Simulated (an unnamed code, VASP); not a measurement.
# Te2Pb3Se: VASP beside the unnamed code

The input INCAR:

```
SYSTEM = Te2Pb3Se
PREC = Accurate
ENCUT = 520
EDIFF = 1E-6
ISMEAR = 0
SIGMA = 0.1
LREAL = .FALSE.
LASPH = .TRUE.
NELM = 100
ALGO = Normal
ISIF = 2
LWAVE = .FALSE.
LCHARG = .FALSE.
GGA = PE
NBANDS = 39
```

File KPOINTS:

```
Automatic mesh
0
G
  6 6 6
  0 0 0
```

Contents of POSCAR:

```
Te2Pb3Se
1.0
   -2.2867271000      2.2867271000      9.6710462000
    2.2867271000     -2.2867271000      9.6710462000
    2.2867271000      2.2867271000     -9.6710462000
Te Pb Se
2 3 1
Direct
    0.8317730000      0.8317730000      0.0000000000
    0.1682270000      0.1682270000      0.0000000000
    0.6602690000      0.6602690000      0.0000000000
    0.3397310000      0.3397310000      0.0000000000
    0.0000000000      0.0000000000      0.0000000000
    0.5000000000      0.5000000000      0.0000000000
```

Input for the unnamed code:

```yaml
crystal:
  lattice:
    - [-2.2867271, 2.2867271, 9.6710462]
    - [2.2867271, -2.2867271, 9.6710462]
    - [2.2867271, 2.2867271, -9.6710462]
  atoms:
    - { symbol: Te, position: [0.831773, 0.831773, 0.0] }
    - { symbol: Te, position: [0.168227, 0.168227, 0.0] }
    - { symbol: Pb, position: [0.660269, 0.660269, 0.0] }
    - { symbol: Pb, position: [0.339731, 0.339731, 0.0] }
    - { symbol: Pb, position: [0.0, 0.0, 0.0] }
    - { symbol: Se, position: [0.5, 0.5, 0.0] }
basis:
  ecutwfc: 420
kpoints:
  mp_grid: { grid: [6, 6, 6] }
hamiltonian:
  xc: pbe
scf:
  occupations: { method: gaussian, width: 0.1 }
  lower_state_search: "off"
output:
  forces: true
  stress: true
  eigenvalues: true
```

Alike in both runs: task single point; functional PBE; k mesh 6 × 6 × 6; occupations gaussian, width 0.1 eV; no spin polarisation.

|  | VASP | unnamed code |
| --- | --- | --- |
| version | VASP 6.6.1 | unnamed code |
| potentials or method | VASP PAW PBE potentials, release 64 (Te, Pb_d, Se) | scalar-relativistic, plane waves, PAW |
| plane-wave cutoff (eV) | 520 | 420 |
| valence electrons in the cell | 60 | 90 |

The unnamed code gave:

```
gap on the k mesh at the Fermi level (eV) : 0.52
least direct gap on the mesh (eV)         : 0.52
pressure (GPa)                            : 0.0
rms of the force components (eV/Å)        : 0.004
```

Task: Which values does VASP return?

Result: gap on the k mesh at the Fermi level (eV): 0.53; least direct gap on the mesh (eV): 0.53; pressure (GPa): -0.1; rms of the force components (eV/Å): 0.004.

Atom by atom the forces differ by 0.001 eV/Å (rms over components). VASP's potentials hold 60 valence electrons a cell and the unnamed code's 90, so a difference there can come from the potentials and not from the codes.

Neither program's run includes spin-orbit coupling.

Run times:

|  | VASP | unnamed code |
| --- | --- | --- |
| wall time | not given | 2.4 s |
| run on | 1 core | 4 threads |
| processor | Intel Xeon Platinum 8488C (Sapphire Rapids) | Intel Xeon 6975P-C (Granite Rapids) |
| launch command | `mpirun -np 1 vasp_std > vasp.out` | `dft run input.yaml --threads 4 --pin off --max-ram 8192MiB --backend cpu --events-out ev --progress --plain --runs-dir out` |

Each run was timed once on a host shared with other jobs, which can slow it. A time includes anything else that the run computed. The unnamed code was a development build.
